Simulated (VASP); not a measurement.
Here is a VASP 6.6.1 calculation.

File INCAR:

```
ALGO = Normal
EDIFF = 1E-6
ENCUT = 500
GGA = PE
GGA_COMPAT = F
ISIF = 2
ISMEAR = 0
LASPH = T
LCHARG = T
LELF = T
LREAL = F
LVHAR = T
LWAVE = F
NBANDS = 11
NELM = 120
PREC = Accurate
SIGMA = 0.01
```

File KPOINTS:

```
k-points
0
Gamma
  8 8 8
```

POSCAR

```
NaH
1.0
    0.0000000000      2.3975116371      2.3975116371
    2.3975116371      0.0000000000      2.3975116371
    2.3975116371      2.3975116371      0.0000000000
Na H
1 1
Direct
    0.0000000000      0.0000000000      0.0000000000
    0.5000000000      0.5000000000      0.5000000000
```

Potentials or basis: VASP PAW PBE potentials, release 64 (Na_pv, H).

Command:

```console
$ cat potpaw_PBE.64/Na_pv/POTCAR potpaw_PBE.64/H/POTCAR > POTCAR
$ mpirun -np 1 vasp_std > vasp.out
```

Q: Estimate the band gap on the k mesh.

A: 3.80 eV (least direct gap 4.67 eV).

Q: Predict the pressure.

A: 0.5 GPa.

A k mesh can miss the band edges. A hybrid or GW would open this gap; PBE tends to underestimate it.

The PBE single point behind this (2 atoms in its input) took 9.6 s of wall time on one MPI rank of Intel Xeon Platinum 8259CL (Skylake/Cascade Lake). The host was shared with other jobs, which can slow a run.
